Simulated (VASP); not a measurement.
The system is TaF3.

```xyz
8
Lattice="3.9012 0.0000 0.0000 0.0000 3.9012 0.0000 0.0000 0.0000 7.8024" Properties=species:S:1:pos:R:3 pbc="T T T"
Ta    0.0000    0.0000    0.0000
Ta    0.0000    0.0000    3.9012
F     1.9506    0.0000    0.0000
F     0.0000    1.9506    0.0000
F     0.0000    0.0000    1.9506
F     1.9506    0.0000    3.9012
F     0.0000    1.9506    3.9012
F     0.0000    0.0000    5.8518
```

Base run:

```yaml
Program: VASP 6.6.1
Functional: PBE
Potentials_or_basis: VASP PAW PBE potentials, release 64 (Ta_pv, F)
Cutoff: 600 eV
k_mesh: 5 × 5 × 3
Occupations: gaussian, width 0.05 eV
Spin: collinear spin
Starting_moments: "[2.0, -2.0, 0.0, 0.0, 0.0, 0.0, 0.0, 0.0] μB"
Hubbard_terms: Ta d U = 8.0 eV
```

Its results: band gap on the k mesh 1.28 eV; pressure 46.5 GPa; net moment 0.00 μB per cell; site moments Ta +1.66, -1.66; F +0.02, +0.00, -0.02 (each value once) μB.

Q: The run is repeated on the same cell with these changes: moments at the start from [2.0, -2.0, 0.0, 0.0, 0.0, 0.0, 0.0, 0.0 to [0.84, -0.84, 0.05, 0.05, 0.0, -0.05, -0. What comes out?

A: Band gap on the k mesh zero (filled and empty bands overlap); pressure 42.4 GPa; net moment 0.00 μB per cell; site moments Ta +1.62, -1.62; F -0.00, +0.00 (each value once) μB.

Caveats: spin-orbit coupling is left out, which moves the levels of the heavy elements; the stress differs along the axes, from 44 to 51 GPa (at least some runs); an odd mesh through Γ misses points on the zone boundary, where band edges can lie (at least some runs); the cell stands under pressure (at least some runs).

Run times: of two timed runs behind this (PBE+U single point; inputs of 8 atoms), the shorter took 4.4 min of wall time and the longer 5.6 min, on one MPI rank of virtual AMD Turin. Launch command: `mpirun -np 1 vasp_std > vasp.out`. The hosts were shared with other jobs, which can slow a run.
